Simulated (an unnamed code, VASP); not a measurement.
## Hf in VASP and in the unnamed code

```
Hf
1.0
     0.00000    2.22000    2.12010
     2.22000    0.00000    2.12010
     2.22000    2.22000    0.00000
Hf
1
Cartesian
  0.0000 0.0000 0.0000
```

Change from the starting cell: strain -0.0450 x Voigt [0, 0, 1, 0, 0, 0], atoms carried along.

Alike in both runs: task single point; functional r2SCAN; k mesh 18 × 18 × 18; occupations gaussian, width 0.15 eV; no spin polarisation.

```csv
,VASP,unnamed code
version,VASP 6.6.1,unnamed code
potentials or method,"VASP PAW PBE potentials, release 64 (Hf_pv)","scalar-relativistic, plane waves, PAW"
plane-wave cutoff (eV),520,500
valence electrons in the cell,10,26
```

```csv
,VASP,unnamed code,unnamed code less VASP
gap on the k mesh at the Fermi level (eV),none,none,-
pressure (GPa),7.7,8.2,+0.47
"traceless stress, the component that is largest in VASP (GPa)",1.66,1.65,-0.009
```

VASP's potentials were made for PBE, not for r2SCAN. A gap of «none» marks a metal or a gap that the smearing closes. The functional is the same, so the differences come from potentials, cutoffs and numerics. VASP's potentials hold 10 valence electrons a cell and the unnamed code's 26, so a difference there can come from the potentials and not from the codes.

Neither program's run includes spin-orbit coupling.

How long it took:

- unnamed code: 20 s of wall time on 1 thread of an Arm Neoverse V1, started by `dft run input.yaml --threads 1 --pin off --max-ram 2560MiB --backend cpu --events-out ev --progress --plain --runs-dir out`.

Each run was timed once on a host shared with other jobs, which can slow it. A run may also have computed things that aren't shown. The unnamed code was a development build.
